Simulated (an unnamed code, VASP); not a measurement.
## In2TeO2 in VASP and in the unnamed code

```
In Te O
1.0
     4.50030    0.00000    0.00000
     0.00000    4.50030    0.00000
     0.00000    0.00000    5.92395
In Te O
2 1 2
Cartesian
  0.0000 0.0000 4.7417
  0.0000 0.0000 1.1823
  2.2502 2.2502 2.9620
  2.2502 2.2502 0.0000
  0.0000 0.0000 2.9620
```

Alike in both runs: task single point; functional PBE; k mesh 4 × 4 × 4; occupations gaussian, width 0.1 eV; no spin polarisation.

|  | VASP | unnamed code |
| --- | --- | --- |
| version | VASP 6.6.1 | unnamed code |
| potentials or method | VASP PAW PBE potentials, release 64 (In_d, Te, O) | scalar-relativistic, plane waves, PAW |
| plane-wave cutoff (eV) | 520 | 420 |
| valence electrons in the cell | 44 | 54 |

The unnamed code gave:

```
gap on the k mesh at the Fermi level (eV)                     : none
pressure (GPa)                                                : 7.8
traceless stress, the component that is largest in VASP (GPa) : 19.88
rms of the force components (eV/Å)                            : 0.593
```

Task: Estimate VASP's values.

Result: gap on the k mesh at the Fermi level (eV): none; pressure (GPa): 7.6; traceless stress, the component that is largest in VASP (GPa): 19.66; rms of the force components (eV/Å): 0.552.

Atom by atom the forces differ by 0.040 eV/Å (rms over components). A gap of «none» marks a metal or a gap that the smearing closes. The functional is the same, so the differences come from potentials, cutoffs and numerics. VASP's potentials hold 44 valence electrons a cell and the unnamed code's 54, so a difference there can come from the potentials and not from the codes.

Spin-orbit coupling is off throughout.

How long it took:

|  | VASP | unnamed code |
| --- | --- | --- |
| wall time | not given | 8.6 s |
| run on | 1 core | 1 thread |
| processor | virtual AMD Turin | Intel Xeon at 2.5 GHz (Skylake/Cascade Lake) |
| launch command | `mpirun -np 1 vasp_std > vasp.out` | `dft run input.yaml --threads 1 --pin off --max-ram 2560MiB --backend cpu --events-out ev --progress --plain --runs-dir out` |

Each time is that of a single run on a shared host, so it is rough. A run may also have computed things that aren't shown. The unnamed code was a development build.
